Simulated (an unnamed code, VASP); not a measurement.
# GaN in VASP and in the unnamed code

```
CELL_PARAMETERS angstrom
3.20957 0.00000 0.00000
-1.60478 2.77957 0.00000
0.00000 0.00000 21.56000
ATOMIC_POSITIONS crystal
Ga 0.33333 0.66667 0.64718
N 0.00000 0.00000 0.64841
```

Alike in both runs: task single point; functional PBEsol; dispersion D3(BJ); k mesh 12 × 12 × 1; occupations gaussian, width 0.04 eV; no spin polarisation.

```csv
,VASP,unnamed code
version,VASP 6.6.1,unnamed code
potentials or method,"VASP PAW PBE potentials, release 64 (Ga_d, N)","scalar-relativistic, plane waves, PAW"
plane-wave cutoff (eV),520,420
valence electrons in the cell,18,18
```

|  | VASP | unnamed code | unnamed code less VASP |
| --- | --- | --- | --- |
| gap on the k mesh at the Fermi level (eV) | 2.18 | 2.18 | -0.006 |
| least direct gap on the mesh (eV) | 2.50 | 2.49 | -0.013 |
| rms of the force components (eV/Å) | 0.060 | 0.059 | -0.0013 |

VASP's potentials were made for PBE, not for PBEsol, and the unnamed code warns of the same on its side. Atom by atom the forces differ by 0.001 eV/Å (rms over components). The unnamed code's warnings: xc potential rough in thin density.

Cost of the runs:

|  | VASP | unnamed code |
| --- | --- | --- |
| wall time | not given | 2.8 s |
| run on | 1 core | 2 threads |
| processor | Intel Xeon 8481C | Intel Xeon Platinum 8488C (Sapphire Rapids) |
| launch command | `mpirun -np 1 vasp_std > vasp.out` | `dft run input.yaml --threads 2 --pin off --max-ram 5120MiB --backend cpu --events-out ev --progress --plain --runs-dir out` |

Each time is that of a single run on a host shared with other jobs, which can slow it. A run may also have computed things that aren't shown. The unnamed code was a development build. These times show the scale of the cost.
